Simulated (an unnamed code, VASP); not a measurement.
One calculation of CdTe, two programs

The input INCAR:

```
PREC = Accurate
ENCUT = 500
EDIFF = 1E-6
ISMEAR = 0
SIGMA = 0.05
LREAL = False
LASPH = True
NELM = 120
ALGO = Normal
ISIF = 2
LWAVE = False
LCHARG = True
GGA = PS
LELF = True
LVHAR = True
NBANDS = 16
GGA_COMPAT = False
```

The input KPOINTS:

```
regular mesh
0
Gamma
  8 8 8
```

Contents of POSCAR:

```
CdTe
1.0
    0.0000000000      3.2448076627      3.2448076627
    3.2448076627      0.0000000000      3.2448076627
    3.2448076627      3.2448076627      0.0000000000
Cd Te
1 1
Direct
   -0.0081360755      0.0081360755     -0.0081360755
    0.7571677805      0.7428322195      0.7571677805
```

Input for the unnamed code:

```yaml
crystal:
  lattice:
    - [0.0, 3.2448076627, 3.2448076627]
    - [3.2448076627, 0.0, 3.2448076627]
    - [3.2448076627, 3.2448076627, 0.0]
  atoms:
    - { symbol: Cd, position: [-0.0081360755, 0.0081360755, -0.0081360755] }
    - { symbol: Te, position: [0.7571677805, 0.7428322195, 0.7571677805] }
basis:
  ecutwfc: 420
kpoints:
  mp_grid: { grid: [8, 8, 8] }
hamiltonian:
  xc: pbesol
  pseudopotentials: { kind: paw, paw: { folder: soft_1 } }
scf:
  occupations: { method: gaussian, width: 0.05 }
output:
  forces: true
  stress: true
  eigenvalues: true
```

Change from the starting cell: mode 6 frozen in at -0.053 Å, equal normal strain along x, y and z +0.0000.

Alike in both runs: task single point; functional PBEsol; k mesh 8 × 8 × 8; occupations gaussian, width 0.05 eV; no spin polarisation.

|  | VASP | unnamed code |
| --- | --- | --- |
| version | VASP 6.6.1 | unnamed code |
| potentials or method | VASP PAW PBE potentials, release 64 (Cd, Te), cutoff 500 eV | scalar-relativistic, plane waves, PAW |
| valence electrons in the cell | 18 | 36 |

VASP gave:

| Quantity | Value |
| --- | --- |
| gap on the k mesh at the Fermi level (eV) | 0.59 |
| least direct gap on the mesh (eV) | 0.59 |
| pressure (GPa) | 0.3 |
| traceless stress, the component that is largest in VASP (GPa) | 1.37 |
| rms of the force components (eV/Å) | 0.255 |

Problem. Estimate the unnamed code's values.

Solution. gap on the k mesh at the Fermi level (eV): 0.59; least direct gap on the mesh (eV): 0.59; pressure (GPa): 0.1; traceless stress, the component that is largest in VASP (GPa): 1.34; rms of the force components (eV/Å): 0.250.

VASP's potentials were made for PBE, not for PBEsol, and the unnamed code warns of the same on its side. Atom by atom the forces differ by 0.005 eV/Å (rms over components). VASP's potentials hold 18 valence electrons a cell and the unnamed code's 36, so a difference there can come from the potentials and not from the codes.

Neither program's run includes spin-orbit coupling.

Run times:

|  | unnamed code | VASP |
| --- | --- | --- |
| wall time | 4.3 s | not given |
| run on | 1 thread | 1 core |
| processor | AMD EPYC 9R45 (Zen 5) | Intel Xeon 6975P-C (Granite Rapids) |
| launch command | `dft run input.yaml --threads 1 --pin off --max-ram 2048MiB --backend cpu --events-out ev --progress --plain --runs-dir out` | `mpirun -np 1 vasp_std > vasp.out` |

Each run was timed once on a shared host, so it is rough. A run may also have computed things that aren't shown. The unnamed code was a development build. These times show the scale of the cost.
